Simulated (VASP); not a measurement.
# Ti in VASP: single point with PBE

Aim: the single point of Ti with PBE.

Everything below comes from runs of VASP 6.6.1. Logs are shortened: lines on timing, memory, paths and dates and some standing lists are left out, and cuts for length are marked.

**1. The cell of the first run**

The cell holds a slab with vacuum, 6 atoms: a = 2.940 Å, b = 2.940 Å, c = 27.620 Å, α = 90.00°, β = 90.00°, γ = 120.00°.

**2. Single point, PBE**

The input, INCAR:

```
ALGO = Normal
EDIFF = 1E-6
ENCUT = 400
GGA = PE
GGA_COMPAT = False
ISIF = 2
ISMEAR = -1
LASPH = True
LCHARG = False
LREAL = False
LWAVE = False
NBANDS = 45
NELM = 120
NELMDL = -8
PREC = Accurate
SIGMA = 0.05
```

The input, KPOINTS:

```
k-points
0
Gamma
  13 13 1
```

The input, POSCAR:

```
Ti
1.0
    2.9399472392      0.0000000000      0.0000000000
   -1.4699736196      2.5460689949      0.0000000000
    0.0000000000      0.0000000000     27.6197000000
Ti
6
Direct
    0.8333333333      0.1666666667      0.2937321883
    0.1666666667      0.8333333333      0.3719441378
    0.8333333333      0.1666666667      0.4585747038
    0.1666666667      0.8333333333      0.5414253265
    0.8333333333      0.1666666667      0.6280558509
    0.1666666667      0.8333333333      0.7062677927
```

Potentials or basis: VASP PAW PBE potentials, release 64 (Ti_sv).

Launch:

```console
> cat potpaw_PBE.64/Ti_sv/POTCAR > POTCAR
> mpirun -np 1 vasp_std > vasp.out
```

OUTCAR:

```text
EDIFF = 1E-6
   ENCUT = 400
   GGA = PE
   ISIF = 2
   ISMEAR = -1
   LASPH = True
   LREAL = False
   NELM = 120
   NELMDL = -8
   PREC = Accurate

 ion  position               nearest neighbor table
   1  0.833  0.167  0.294-   2 2.75   2 2.75   2 2.75
   2  0.167  0.833  0.372-   1 2.75   1 2.75   1 2.75
   3  0.833  0.167  0.459-   4 2.85   4 2.85   4 2.85
   4  0.167  0.833  0.541-   3 2.85   3 2.85   3 2.85
   5  0.833  0.167  0.628-   6 2.75   6 2.75   6 2.75
   6  0.167  0.833  0.706-   5 2.75   5 2.75   5 2.75

  LATTYP: Found a hexagonal cell.
 ALAT       =     2.9399472392
 C/A-ratio  =     9.3946243768

  Lattice vectors:

 A1 = (   2.9399472392,   0.0000000000,   0.0000000000)
 A2 = (  -1.4699736196,   2.5460689949,   0.0000000000)
 A3 = (   0.0000000000,   0.0000000000,  27.6197000000)

Analysis of symmetry for initial positions (statically):
=====================================================================
 Subroutine PRICEL returns:
 Original cell was already a primitive cell.

 Routine SETGRP: Setting up the symmetry group for a
 hexagonal supercell.

 Subroutine GETGRP returns: Found 12 space group operations
 (whereof  4 operations were pure point group operations)
 out of a pool of 24 trial point group operations.

The static configuration has the point symmetry C_2h.
 The point group associated with its full space group is D_3d.

Analysis of symmetry for dynamics (positions and initial velocities):
=====================================================================
 Subroutine PRICEL returns:
 Original cell was already a primitive cell.

 Routine SETGRP: Setting up the symmetry group for a
 hexagonal supercell.

 Subroutine GETGRP returns: Found 12 space group operations
 (whereof  4 operations were pure point group operations)
 out of a pool of 24 trial point group operations.

The dynamic configuration has the point symmetry C_2h.
 The point group associated with its full space group is D_3d.

 Subroutine INISYM returns: Found 12 space group operations
 (whereof  4 operations are pure point group operations),
 and found     1 'primitive' translations

----------------------------------------------------------------------------------------

                                     Primitive cell

  volume of cell :     206.7420

  direct lattice vectors                    reciprocal lattice vectors
     2.939947239  0.000000000  0.000000000     0.340142159  0.196381167  0.000000000
    -1.469973620  2.546068995  0.000000000     0.000000000  0.392762334  0.000000000
     0.000000000  0.000000000 27.619700000     0.000000000  0.000000000  0.036206041

  length of vectors
     2.939947239  2.939947239 27.619700000     0.392762334  0.392762334  0.036206041

  position of ions in fractional coordinates (direct lattice)
     0.833333333  0.166666667  0.293732188
     0.166666667  0.833333333  0.371944138
     0.833333333  0.166666667  0.458574704
     0.166666667  0.833333333  0.541425326
     0.833333333  0.166666667  0.628055851
     0.166666667  0.833333333  0.706267793

  ion indices of the primitive-cell ions
   primitive index   ion index
                 1           1
                 2           2
                 3           3
                 4           4
                 5           5
                 6           6

----------------------------------------------------------------------------------------

 KPOINTS: k-points

Automatic generation of k-mesh.
 Grid dimensions read from file:
 generate k-points for:   13   13    1

 Generating k-lattice:

  Cartesian coordinates                     Fractional coordinates (reciprocal lattice)
     0.026164781  0.015106244  0.000000000     0.076923077  0.000000000  0.000000000
     0.000000000  0.030212487  0.000000000     0.000000000  0.076923077  0.000000000
     0.000000000  0.000000000  0.036206041     0.000000000  0.000000000  1.000000000

  Length of vectors
     0.030212487  0.030212487  0.036206041

  Shift w.r.t. Gamma in fractional coordinates (k-lattice)
     0.000000000  0.000000000  0.000000000

 Subroutine IBZKPT returns following result:
 ===========================================

 Found     21 irreducible k-points:

 Following reciprocal coordinates:
            Coordinates               Weight
  0.000000  0.000000  0.000000      1.000000
  0.076923 -0.000000  0.000000      6.000000
  0.153846  0.000000  0.000000      6.000000
  0.230769  0.000000  0.000000      6.000000
  0.307692  0.000000  0.000000      6.000000
  0.384615 -0.000000  0.000000      6.000000
[... 13 lines left out ...]
  0.384615  0.230769  0.000000      6.000000
  0.307692  0.307692  0.000000      6.000000
   k-points           NKPTS =     21   k-points in BZ     NKDIM =     21   number of bands    NBANDS=     45
   number of dos      NEDOS =    301   number of ions     NIONS =      6
   total plane-waves  NPLWV =  72000
   dimension x,y,z NGX =    20 NGY =   20 NGZ =  180
   dimension x,y,z NGXF=    40 NGYF=   40 NGZF=  360
   ions per type =               6
   NGX,Y,Z   is equivalent  to a cutoff of  11.31, 11.31, 10.83 a.u.
   NGXF,Y,Z  is equivalent  to a cutoff of  22.62, 22.62, 21.67 a.u.
 SYSTEM =  unknown system
   PREC   = accura    normal or accurate (medium, high low for compatibility)
   ISTART =      0    job   : 0-new  1-cont  2-samecut
   ICHARG =      2    charge: 1-file 2-atom 10-const
   ISPIN  =      1    spin polarized calculation?
   LNONCOLLINEAR =      F non collinear calculations
   LSORBIT =      F    spin-orbit coupling
   LASPH  =      T    aspherical Exc in radial PAW
   ENCUT  =  400.0 eV  29.40 Ry    5.42 a.u.   4.79  4.79 45.04*2*pi/ulx,y,z
   NELM   =    120;   NELMIN=  2; NELMDL= -8     # of ELM steps
   EDIFF  = 0.1E-05   stopping-criterion for ELM
   LREAL  =      F    real-space projection
   EDIFFG = 0.1E-04   stopping-criterion for IOM
   NSW    =      0    number of steps for IOM
   IBRION =     -1    ionic relax: 0-MD 1-quasi-New 2-CG
   NFREE  =      0    steps in history (QN), initial steepest desc. (CG)
   ISIF   =      2    stress and relaxation
   ISYM   =      2    0-nonsym 1-usesym 2-fastsym
   POTIM  = 0.5000    time-step for ionic-motion
   TEBEG  =    0.0;   TEEND  =   0.0 temperature during run
   PSTRESS=    0.0 pullay stress
   NELECT =      72.0000    total number of electrons
   NUPDOWN=      -1.0000    fix difference up-down
   EMIN   =  10.00;   EMAX   =-10.00  energy-range for DOS
   EFERMI =   0.00;   METHOD = LEGACY
   ISMEAR =    -1;   SIGMA  =   0.05  broadening in eV -4-tet -1-fermi 0-gaus
   EFERMI_NEDOS =   21; number of points for ismear=-14 and -15
   IALGO  =     38    algorithm
   IMIX   =      4    mixing-type and parameters
     AMIX     =   0.40;   BMIX     =  1.00
     AMIX_MAG =   1.60;   BMIX_MAG =  1.00
  volume/ion in A,a.u.               =      34.46       232.53
  Fermi-wavevector in a.u.,A,eV,Ry     =   1.151797  2.176582 18.049997  1.326637
  Thomas-Fermi vector in A             =   2.288453
   LORBIT       =      0    0 simple, 1 ext, 2 COOP (PROOUT), +10 PAW based schemes
   GGA     = PE    functional components
   LHFCALC =     F    Hartree Fock is set to
   AEXX    =    0.0000 exact exchange contribution
   IVDW    =     0    specifies the selected vdW correction
   LEPSILON=     F    determine dielectric tensor
   LRPA    =     F    only Hartree local field effects (RPA)
 non-spin polarized calculation
  energy-cutoff  :      400.00
  volume of cell :      206.74
 maximum number of plane-waves:      3790
 NGX is ok and might be reduce to    20

 number of electron      71.9999969 magnetization

 Free energy of the ion-electron system (eV)
  ---------------------------------------------------
  ext. energy  EPLUGINS =         0.00000000
  ---------------------------------------------------
  free energy    TOTEN  =       -45.16968600 eV

  energy without entropy =      -45.09647466  energy(sigma->0) =      -45.13308033

 E-fermi :   2.1343     XC(G=0):  -6.4960

 val. band max:        2.1337089015   @ k =   0.1538   0.0769   0.0000
 cond. band min:       2.1365149651   @ k =   0.0769   0.0769   0.0000
 fundamental gap:      0.0028060636
 Fermi energy:         2.1342560351

 k-point     1 :       0.0000    0.0000    0.0000
  band No.  band energies     occupation
      1     -54.7651      2.00000
      2     -54.7647      2.00000
      3     -54.7000      2.00000
      4     -54.6277      2.00000
      5     -54.5491      2.00000
      6     -54.5440      2.00000
[... 37 lines left out ...]
     44       3.0700      0.00000
     45       3.0701      0.00000

 k-point     2 :       0.0769   -0.0000    0.0000
  band No.  band energies     occupation
      1     -54.7601      2.00000
      2     -54.7598      2.00000
      3     -54.6949      2.00000
      4     -54.6242      2.00000
      5     -54.5459      2.00000
      6     -54.5412      2.00000
[... 37 lines left out ...]
     44       3.0116      0.00000
     45       3.0721      0.00000

 k-point     3 :       0.1538    0.0000    0.0000
  band No.  band energies     occupation
      1     -54.7463      2.00000
      2     -54.7460      2.00000
      3     -54.6803      2.00000
      4     -54.6146      2.00000
      5     -54.5373      2.00000
      6     -54.5335      2.00000
[... 37 lines left out ...]
     44       3.1130      0.00000
     45       3.1462      0.00000

 k-point     4 :       0.2308    0.0000    0.0000
  band No.  band energies     occupation
      1     -54.7268      2.00000
      2     -54.7265      2.00000
      3     -54.6593      2.00000
      4     -54.6017      2.00000
      5     -54.5255      2.00000
      6     -54.5228      2.00000
[... 757 lines left out ...]
     44       3.4109      0.00000
     45       3.5195      0.00000

 k-point    20 :       0.3846    0.2308    0.0000
  band No.  band energies     occupation
      1     -54.6695      2.00000
      2     -54.6694      2.00000
      3     -54.5863      2.00000
      4     -54.5738      2.00000
      5     -54.4924      2.00000
      6     -54.4923      2.00000
[... 37 lines left out ...]
     44       3.5360      0.00000
     45       3.6395      0.00000

 k-point    21 :       0.3077    0.3077    0.0000
  band No.  band energies     occupation
      1     -54.6676      2.00000
      2     -54.6676      2.00000
      3     -54.5821      2.00000
      4     -54.5747      2.00000
      5     -54.4914      2.00000
      6     -54.4912      2.00000
[... 37 lines left out ...]
     44       3.5881      0.00000
     45       3.6416      0.00000

------------------------ aborting loop because EDIFF is reached ----------------------------------------

  FORCE on cell =-STRESS in cart. coord.  units (eV):
  Direction    XX          YY          ZZ          XY          YZ          ZX
  --------------------------------------------------------------------------------------
  -------------------------------------------------------------------------------------
  Total       -1.1489104     -1.1489104     -0.6731412      0.0000000      0.0000000     -0.0000000
  in kB       -8.9036502     -8.9036502     -5.2166069      0.0000000      0.0000000     -0.0000000
  external PRESSURE =      -7.6746358 kB  Pullay stress =       0.0000000 kB

 VOLUME and BASIS-vectors are now :
 -----------------------------------------------------------------------------
  energy-cutoff  :      400.00
  volume of cell :      206.74
      direct lattice vectors                 reciprocal lattice vectors
     2.939947239  0.000000000  0.000000000     0.340142159  0.196381167  0.000000000
    -1.469973620  2.546068995  0.000000000     0.000000000  0.392762334  0.000000000
     0.000000000  0.000000000 27.619700000     0.000000000  0.000000000  0.036206041

 POSITION                                       TOTAL-FORCE (eV/Angst)
 -----------------------------------------------------------------------------------
      2.20496      0.42434      8.11279         0.000000      0.000000      0.000334
     -0.73499      2.12172     10.27299        -0.000000     -0.000000      0.011226
      2.20496      0.42434     12.66570        -0.000000     -0.000000     -0.001878
     -0.73499      2.12172     14.95401        -0.000000     -0.000000      0.001878
      2.20496      0.42434     17.34671         0.000000      0.000000     -0.011226
     -0.73499      2.12172     19.50690         0.000000     -0.000000     -0.000334
 -----------------------------------------------------------------------------------
    total drift:                               -0.000002      0.000001      0.000011

  FREE ENERGIE OF THE ION-ELECTRON SYSTEM (eV)
  ---------------------------------------------------
  free  energy   TOTEN  =       -45.1696859978 eV

  energy  without entropy=      -45.0964746582  energy(sigma->0) =      -45.13308033
```

Wall time 6.6 min (1 thread of Intel Xeon (Emerald Rapids), shared host); peak memory 0.3 GiB.

Results:

```yaml
Free_energy: -45.1697 eV
Largest_force: 0.011 eV/Å
Band_gap_on_the_k_mesh: zero (bands 36 and 37 overlap by 1.04 eV)
```

Forces on the atoms (eV/Å):
```
Ti   0.000  0.000  0.000
Ti   0.000  0.000  0.011
Ti   0.000  0.000 -0.002
Ti   0.000  0.000  0.002
Ti   0.000  0.000 -0.011
Ti   0.000  0.000  0.000
```

Levels at points of the mesh, in eV from the Fermi level:
```
           k point  band 33  band 34  band 35  band 36  band 37  band 38  band 39  band 40  band 41  band 42
(0.00, 0.00, 0.00)     0.27     0.41     0.61     0.61     0.61     0.62     0.62     0.71     0.71     0.72
```

Caveat: there is no dipole correction, which matters where the two faces differ.
